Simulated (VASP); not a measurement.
# CdS (an interface model) in VASP: single point with PBE+D3(BJ)

Aim: the single point of CdS (an interface model) with PBE+D3(BJ).

Program: VASP 6.6.1. These are calculated values, not measurements. Logs are shortened: lines on timing, memory, paths and dates and some standing lists are left out, and cuts for length are marked.

## (1) The cell of the first run

The cell holds layers of an interface, 16 atoms: a = 4.191 Å, b = 4.191 Å, c = 27.371 Å, α = 90.00°, β = 90.00°, γ = 120.00°.

## (2) Single point, PBE+D3(BJ)

File INCAR:

```
PREC     = Accurate       # precision mode
ENCUT    = 400            # plane-wave cutoff, eV
EDIFF    = 1E-6           # SCF threshold, eV
ISMEAR   = 0              # smearing method
SIGMA    = 0.03           # smearing width, eV
LREAL    = False          # projectors in reciprocal space
LASPH    = True           # aspherical terms in the spheres
NELM     = 120            # most SCF steps
ALGO     = Normal         # electronic algorithm
ISIF     = 2              # what is computed and relaxed
LWAVE    = False          # write WAVECAR
LCHARG   = False          # write CHGCAR
GGA      = PE             # functional
IVDW     = 12             # dispersion correction
NBANDS   = 86             # bands
GGA_COMPAT= False
```

File KPOINTS:

```
Automatic mesh
0
Gamma
  9 9 1
```

File POSCAR:

```
CdS
1.0
    4.1909898963      0.0000000000      0.0000000000
   -2.0954949482      3.6295037172      0.0000000000
    0.0000000000      0.0000000000     27.3713448296
Cd S
8 8
Direct
    0.0000000000      0.0000000000      0.0000692559
    0.3333333333      0.6666666667      0.1249325089
    0.6666666667      0.3333333333      0.2499486634
    0.0000000000      0.0000000000      0.3749734890
    0.3333333333      0.6666666667      0.5000692559
    0.0000000000      0.0000000000      0.6249325089
    0.6666666667      0.3333333333      0.7499486634
    0.3333333333      0.6666666667      0.8749734890
    0.0000000000      0.0000000000      0.0938531382
    0.3333333333      0.6666666667      0.2187129599
    0.6666666667      0.3333333333      0.3437440494
    0.0000000000      0.0000000000      0.4687661530
    0.3333333333      0.6666666667      0.5938531382
    0.0000000000      0.0000000000      0.7187129599
    0.6666666667      0.3333333333      0.8437440494
    0.3333333333      0.6666666667      0.9687661530
```

Potentials or basis: VASP PAW PBE potentials, release 64 (Cd, S).

On the command line:

```
cat potpaw_PBE.64/Cd/POTCAR potpaw_PBE.64/S/POTCAR > POTCAR
mpirun -np 1 vasp_std > vasp.out
```

OUTCAR:

```text
PREC = Accurate
   ENCUT = 400
   EDIFF = 1E-6
   ISMEAR = 0
   LREAL = False
   LASPH = True
   NELM = 120
   ISIF = 2
   GGA = PE
   IVDW = 12
 IVDW          = 12

 ion  position               nearest neighbor table
   1  0.000  0.000  0.000-  16 2.57  16 2.57  16 2.57   9 2.57
   2  0.333  0.667  0.125-   9 2.56   9 2.56   9 2.56  10 2.57
   3  0.667  0.333  0.250-  10 2.57  10 2.57  10 2.57  11 2.57
   4  0.000  0.000  0.375-  11 2.57  11 2.57  11 2.57  12 2.57
   5  0.333  0.667  0.500-  12 2.57  12 2.57  12 2.57  13 2.57
   6  0.000  0.000  0.625-  13 2.56  13 2.56  13 2.56  14 2.57
[... 8 lines left out ...]
  15  0.667  0.333  0.844-   8 2.57   8 2.57   8 2.57   7 2.57
  16  0.333  0.667  0.969-   1 2.57   1 2.57   1 2.57   8 2.57

  LATTYP: Found a hexagonal cell.
 ALAT       =     4.1909898963
 C/A-ratio  =     6.5309975702

  Lattice vectors:

 A1 = (   4.1909898963,   0.0000000000,   0.0000000000)
 A2 = (  -2.0954949482,   3.6295037172,   0.0000000000)
 A3 = (   0.0000000000,   0.0000000000,  27.3713448296)

Analysis of symmetry for initial positions (statically):
=====================================================================
 Subroutine PRICEL returns:
 Original cell was already a primitive cell.

 Routine SETGRP: Setting up the symmetry group for a
 hexagonal supercell.

 Subroutine GETGRP returns: Found 12 space group operations
 (whereof  6 operations were pure point group operations)
 out of a pool of 24 trial point group operations.

The static configuration has the point symmetry C_3v.
 The point group associated with its full space group is C_6v.

Analysis of symmetry for dynamics (positions and initial velocities):
=====================================================================
 Subroutine PRICEL returns:
 Original cell was already a primitive cell.

 Routine SETGRP: Setting up the symmetry group for a
 hexagonal supercell.

 Subroutine GETGRP returns: Found 12 space group operations
 (whereof  6 operations were pure point group operations)
 out of a pool of 24 trial point group operations.

The dynamic configuration has the point symmetry C_3v.
 The point group associated with its full space group is C_6v.

 Subroutine INISYM returns: Found 12 space group operations
 (whereof  6 operations are pure point group operations),
 and found     1 'primitive' translations

----------------------------------------------------------------------------------------

                                     Primitive cell

  volume of cell :     416.3514

  direct lattice vectors                    reciprocal lattice vectors
     4.190989896  0.000000000  0.000000000     0.238607113  0.137759881  0.000000000
    -2.095494948  3.629503717  0.000000000     0.000000000  0.275519762  0.000000000
     0.000000000  0.000000000 27.371344830     0.000000000  0.000000000  0.036534559

  length of vectors
     4.190989896  4.190989896 27.371344830     0.275519762  0.275519762  0.036534559

  position of ions in fractional coordinates (direct lattice)
     0.000000000  0.000000000  0.000069256
     0.333333333  0.666666667  0.124932509
     0.666666667  0.333333333  0.249948663
     0.000000000  0.000000000  0.374973489
     0.333333333  0.666666667  0.500069256
     0.000000000  0.000000000  0.624932509
[... 8 lines left out ...]
     0.666666667  0.333333333  0.843744049
     0.333333333  0.666666667  0.968766153

  ion indices of the primitive-cell ions
   primitive index   ion index
                 1           1
                 2           2
                 3           3
                 4           4
                 5           5
                 6           6
[... 8 lines left out ...]
                15          15
                16          16

----------------------------------------------------------------------------------------

 KPOINTS: Automatic mesh

Automatic generation of k-mesh.
 Grid dimensions read from file:
 generate k-points for:    9    9    1

 Generating k-lattice:

  Cartesian coordinates                     Fractional coordinates (reciprocal lattice)
     0.026511901  0.015306653  0.000000000     0.111111111 -0.000000000  0.000000000
     0.000000000  0.030613307  0.000000000     0.000000000  0.111111111  0.000000000
     0.000000000  0.000000000  0.036534559     0.000000000  0.000000000  1.000000000

  Length of vectors
     0.030613307  0.030613307  0.036534559

  Shift w.r.t. Gamma in fractional coordinates (k-lattice)
     0.000000000  0.000000000  0.000000000

 Subroutine IBZKPT returns following result:
 ===========================================

 Found     12 irreducible k-points:

 Following reciprocal coordinates:
            Coordinates               Weight
  0.000000  0.000000  0.000000      1.000000
  0.111111  0.000000  0.000000      6.000000
  0.222222  0.000000  0.000000      6.000000
  0.333333  0.000000  0.000000      6.000000
  0.444444  0.000000  0.000000      6.000000
  0.111111  0.111111  0.000000      6.000000
  0.222222  0.111111  0.000000     12.000000
  0.333333  0.111111  0.000000     12.000000
  0.444444  0.111111  0.000000      6.000000
  0.222222  0.222222  0.000000      6.000000
  0.333333  0.222222  0.000000     12.000000
  0.333333  0.333333  0.000000      2.000000
   k-points           NKPTS =     12   k-points in BZ     NKDIM =     12   number of bands    NBANDS=     86
   number of dos      NEDOS =    301   number of ions     NIONS =     16
   total plane-waves  NPLWV = 141120
   dimension x,y,z NGX =    28 NGY =   28 NGZ =  180
   dimension x,y,z NGXF=    56 NGYF=   56 NGZF=  360
   ions per type =               8   8
   NGX,Y,Z   is equivalent  to a cutoff of  11.11, 11.11, 10.93 a.u.
   NGXF,Y,Z  is equivalent  to a cutoff of  22.21, 22.21, 21.87 a.u.
 SYSTEM =  unknown system
   PREC   = accura    normal or accurate (medium, high low for compatibility)
   ISTART =      0    job   : 0-new  1-cont  2-samecut
   ICHARG =      2    charge: 1-file 2-atom 10-const
   ISPIN  =      1    spin polarized calculation?
   LNONCOLLINEAR =      F non collinear calculations
   LSORBIT =      F    spin-orbit coupling
   LASPH  =      T    aspherical Exc in radial PAW
   ENCUT  =  400.0 eV  29.40 Ry    5.42 a.u.   6.83  6.83 44.64*2*pi/ulx,y,z
   NELM   =    120;   NELMIN=  2; NELMDL= -5     # of ELM steps
   EDIFF  = 0.1E-05   stopping-criterion for ELM
   LREAL  =      F    real-space projection
   EDIFFG = 0.1E-04   stopping-criterion for IOM
   NSW    =      0    number of steps for IOM
   IBRION =     -1    ionic relax: 0-MD 1-quasi-New 2-CG
   NFREE  =      0    steps in history (QN), initial steepest desc. (CG)
   ISIF   =      2    stress and relaxation
   ISYM   =      2    0-nonsym 1-usesym 2-fastsym
   POTIM  = 0.5000    time-step for ionic-motion
   TEBEG  =    0.0;   TEEND  =   0.0 temperature during run
   PSTRESS=    0.0 pullay stress
   NELECT =     144.0000    total number of electrons
   NUPDOWN=      -1.0000    fix difference up-down
   EMIN   =  10.00;   EMAX   =-10.00  energy-range for DOS
   EFERMI =   0.00;   METHOD = LEGACY
   ISMEAR =     0;   SIGMA  =   0.03  broadening in eV -4-tet -1-fermi 0-gaus
   EFERMI_NEDOS =   21; number of points for ismear=-14 and -15
   IALGO  =     38    algorithm
   IMIX   =      4    mixing-type and parameters
     AMIX     =   0.40;   BMIX     =  1.00
     AMIX_MAG =   1.60;   BMIX_MAG =  1.00
  volume/ion in A,a.u.               =      26.02       175.60
  Fermi-wavevector in a.u.,A,eV,Ry     =   1.149147  2.171573 17.967028  1.320539
  Thomas-Fermi vector in A             =   2.285818
   LORBIT       =      0    0 simple, 1 ext, 2 COOP (PROOUT), +10 PAW based schemes
   GGA     = PE    functional components
   LHFCALC =     F    Hartree Fock is set to
   AEXX    =    0.0000 exact exchange contribution
   IVDW    =    12    specifies the selected vdW correction
   LEPSILON=     F    determine dielectric tensor
   LRPA    =     F    only Hartree local field effects (RPA)
 non-spin polarized calculation
 Gauss-broadening in eV      SIGMA  =   0.03
  energy-cutoff  :      400.00
  volume of cell :      416.35
 maximum number of plane-waves:      7592
 NGX is ok and might be reduce to    28
   NGX = 13   NGY = 13   NGZ = 89

 number of electron     144.0000024 magnetization

 Free energy of the ion-electron system (eV)
  ---------------------------------------------------
  ext. energy  EPLUGINS =         0.00000000
  ---------------------------------------------------
  free energy    TOTEN  =       -49.16186673 eV

  energy without entropy =      -49.16186673  energy(sigma->0) =      -49.16186673

 E-fermi :   1.0799     XC(G=0):  -8.9267

 val. band max:        0.9187889117   @ k =   0.0000   0.0000   0.0000
 cond. band min:       1.9755127089   @ k =   0.0000   0.0000   0.0000
 fundamental gap:      1.0567237972
 Fermi energy:         1.0798683429

 k-point     1 :       0.0000    0.0000    0.0000
  band No.  band energies     occupation
      1     -11.1727      2.00000
      2     -11.1195      2.00000
      3     -11.1129      2.00000
      4     -10.9806      2.00000
      5     -10.9793      2.00000
      6     -10.8476      2.00000
[... 76 lines left out ...]
     83       7.1622      0.00000
     84       7.2342      0.00000

 k-point     2 :       0.1111    0.0000    0.0000
  band No.  band energies     occupation
      1     -11.1328      2.00000
      2     -11.0827      2.00000
      3     -11.0760      2.00000
      4     -10.9513      2.00000
      5     -10.9499      2.00000
      6     -10.8263      2.00000
[... 859 lines left out ...]
     83       6.2393      0.00000
     84       6.4852      0.00000

 k-point    12 :       0.3333    0.3333    0.0000
  band No.  band energies     occupation
      1     -10.7092      2.00000
      2     -10.7091      2.00000
      3     -10.7048      2.00000
      4     -10.7048      2.00000
      5     -10.6978      2.00000
      6     -10.6977      2.00000
[... 76 lines left out ...]
     83       6.5666      0.00000
     84       6.5666      0.00000
 [bands above 84 left out]

------------------------ aborting loop because EDIFF is reached ----------------------------------------

 Edisp (eV)   -4.64815

 E8    (eV) :    -1.8906

  FORCE on cell =-STRESS in cart. coord.  units (eV):
  Direction    XX          YY          ZZ          XY          YZ          ZX
  --------------------------------------------------------------------------------------
  -------------------------------------------------------------------------------------
  Total      -5.51857    -5.51857    -5.56210     0.00000     0.00000     0.00000
  in kB     -21.23623   -21.23623   -21.40373     0.00000     0.00000     0.00000
  external pressure =      -21.29 kB  Pullay stress =        0.00 kB

 VOLUME and BASIS-vectors are now :
 -----------------------------------------------------------------------------
  energy-cutoff  :      400.00
  volume of cell :      416.35
      direct lattice vectors                 reciprocal lattice vectors
     4.190989896  0.000000000  0.000000000     0.238607113  0.137759881  0.000000000
    -2.095494948  3.629503717  0.000000000     0.000000000  0.275519762  0.000000000
     0.000000000  0.000000000 27.371344830     0.000000000  0.000000000  0.036534559

 POSITION                                       TOTAL-FORCE (eV/Angst)
 -----------------------------------------------------------------------------------
      0.00000      0.00000      0.00190         0.000000      0.000000     -0.003157
     -0.00000      2.41967      3.41957         0.000000     -0.000000      0.000858
      2.09549      1.20983      6.84143         0.000000     -0.000000     -0.002350
      0.00000      0.00000     10.26353         0.000000     -0.000000     -0.002642
     -0.00000      2.41967     13.68757        -0.000000     -0.000000     -0.003157
      0.00000      0.00000     17.10524        -0.000000     -0.000000      0.000858
[... 8 lines left out ...]
      2.09549      1.20983     23.09441         0.000000      0.000000      0.002178
     -0.00000      2.41967     26.51643        -0.000000     -0.000000      0.000943
 -----------------------------------------------------------------------------------
    total drift:                               -0.000001     -0.000002      0.003318

  FREE ENERGIE OF THE ION-ELECTRON SYSTEM (eV)
  ---------------------------------------------------
  free  energy   TOTEN  =       -53.8100143684 eV

  energy  without entropy=      -53.8100143684  energy(sigma->0) =      -53.81001437
```

Wall time 10 min (1 thread of Oxide Virtual Turin-like, shared host); peak memory 0.45 GiB.

What came out:

```yaml
Free_energy: -53.8100 eV
Pressure: -2.1 GPa
Largest_force: 0.005 eV/Å
Band_gap_on_the_k_mesh: 1.06 eV
Dispersion_energy_per_atom: -0.291 eV
```

Forces in eV/Å, atoms in the order of the input:
```
Cd   0.000  0.000 -0.003
Cd   0.000  0.000  0.001
Cd   0.000  0.000 -0.002
Cd   0.000  0.000 -0.003
Cd   0.000  0.000 -0.003
Cd   0.000  0.000  0.001
Cd   0.000  0.000 -0.002
Cd   0.000  0.000 -0.003
S    0.000  0.000  0.000
S    0.000  0.000  0.005
S    0.000  0.000  0.002
S    0.000  0.000  0.001
S    0.000  0.000  0.000
S    0.000  0.000  0.005
S    0.000  0.000  0.002
S    0.000  0.000  0.001
```

Levels at points of the mesh, in eV from the valence-band top:
| k point | band 68 | band 69 | band 70 | band 71 | band 72 | band 73 | band 74 | band 75 | band 76 | band 77 |
| --- | --- | --- | --- | --- | --- | --- | --- | --- | --- | --- |
| (0.00, 0.00, 0.00) | -0.11 | -0.11 | -0.01 | 0.00 | 0.00 | 1.06 | 1.88 | 1.93 | 2.65 | 2.74 |
